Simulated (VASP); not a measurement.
Wanted: the native input for a VASP 6.6.1 run.

| Item | Value |
| --- | --- |
| Task | single point |
| Functional | PBE |
| Potentials or basis | VASP PAW PBE potentials, release 64 (Mg, S) |
| Cutoff | 600 eV |
| k mesh | 4 × 4 × 4 |
| Occupations | gaussian, width 0.1 eV |
| Spin | no spin polarisation |
| Dipole correction | no |
| Further INCAR settings | ALGO = Normal; EDIFF = 1e-06; NBANDS = 16 |

The structure of MgS lies in POSCAR:

```
MgS
1.0
    2.7447775300     -3.3348815000      0.0000000000
    2.7447775300      3.3348815000      0.0000000000
   -2.5007124800      0.0000000000      4.9849557500
Mg S
2 2
Direct
    0.7895701200      0.7957513300      0.7768867500
    0.2042486700      0.2104298800      0.2231132500
    0.5642106800      0.1962147700      0.6179265900
    0.8037852300      0.4357893200      0.3820734100
```

The cell was generated, and may not be a known phase.

One way to write it, as run:

INCAR

```
PREC = Accurate ; ENCUT = 600
EDIFF = 1E-6 ; ISMEAR = 0
SIGMA = 0.1 ; LREAL = F
LASPH = T ; NELM = 120
ALGO = Normal ; ISIF = 2
LWAVE = F ; LCHARG = F
GGA = PE ; NBANDS = 16
GGA_COMPAT = F
```

KPOINTS

```
regular mesh
0
Gamma
  4 4 4
```

Potentials or basis: VASP PAW PBE potentials, release 64 (Mg, S).

Command:

```sh
$ cat potpaw_PBE.64/Mg/POTCAR potpaw_PBE.64/S/POTCAR > POTCAR
$ mpirun -np 1 vasp_std > vasp.out
```

Results of the run:

- Pressure: 10.5 GPa
- Largest force: 1.532 eV/Å
- Band gap on the k mesh: zero (bands 8 and 9 overlap by 0.34 eV)

Caveat: the k points lie up to 0.40 Å⁻¹ apart; semilocal functionals underestimate gaps, and a narrow one can read as zero; forces of over 1 eV/Å act on the atoms, so gaps and moduli don't describe the material at rest.

It took 95 s on 1 thread of Intel Xeon 8481C, with other jobs on the host, peak memory 0.24 GiB.
